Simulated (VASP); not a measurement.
Wanted: the native input for a VASP 6.6.1 run.

* Task: relaxation of cell and atoms
* Functional: PBE
* Potentials or basis: VASP PAW PBE potentials, release 64 (Se)
* Cutoff: 600 eV
* k mesh: 7 × 7 × 6
* Occupations: fermi-dirac, width 0.05 eV
* Spin: no spin polarisation
* Target pressure: 2 GPa
* Dipole correction: no
* Further INCAR settings: ALGO = Normal; EDIFF = 1e-06; IBRION = 2; EDIFFG = -0.01; NSW = 60; ISIF = 3

The structure of Se lies in POSCAR:

```
Se
1.0
    4.3662000000      0.0000000000      0.0000000000
   -2.1831000000      3.7812401180      0.0000000000
    0.0000000000      0.0000000000      4.9536000000
Se
3
Direct
    0.7746000000      0.7746000000      0.0000000000
    0.0000000000      0.2254000000      0.6666666667
    0.2254000000      0.0000000000      0.3333333333
```

One way to write it, as run:

INCAR

```
PREC     = Accurate       # precision mode
ENCUT    = 600            # plane-wave cutoff, eV
EDIFF    = 1E-6           # SCF threshold, eV
ISMEAR   = -1             # smearing method
SIGMA    = 0.05           # smearing width, eV
LREAL    = F              # projectors in reciprocal space
LASPH    = T              # aspherical terms in the spheres
NELM     = 60             # most SCF steps
ALGO     = Normal         # electronic algorithm
ISIF     = 3              # what is computed and relaxed
LWAVE    = F              # write WAVECAR
LCHARG   = F              # write CHGCAR
GGA      = PE             # functional
IBRION   = 2              # ionic algorithm
NSW      = 60             # ionic steps
EDIFFG   = -0.01          # ionic threshold
PSTRESS  = 20.0
```

KPOINTS

```
Automatic mesh
0
Gamma
  7 7 6
```

Potentials or basis: VASP PAW PBE potentials, release 64 (Se).

Command:

```bash
$ cat potpaw_PBE.64/Se/POTCAR > POTCAR
$ mpirun -np 1 vasp_std > vasp.out
```

Results of the run:

```json
{
  "Relaxed volume": "25.01 Å³/atom",
  "Relaxed cell": "a = 4.111 Å, b = 4.111 Å, c = 5.125 Å, α = 90.00°, β = 90.00°, γ = 120.00°",
  "Space group after relaxing (to 0.1 Å)": "P3_121 (No. 152)",
  "Energy change on relaxing (the run minimises the enthalpy)": "+8.1 meV/atom",
  "Ionic steps": "12",
  "Pressure after relaxing": "2.0 GPa",
  "Largest force after relaxing": "0.010 eV/Å",
  "Band gap on the k mesh": "0.94 eV (least direct gap 1.21 eV)"
}
```

Caveat: the cell is relaxed towards a set pressure, so the run minimises the enthalpy, not the energy.

Wall time 3 min on 1 thread of AMD EPYC 9R45 96-Core Processor (Zen 5), with other jobs on the host, peak memory 0.22 GiB.
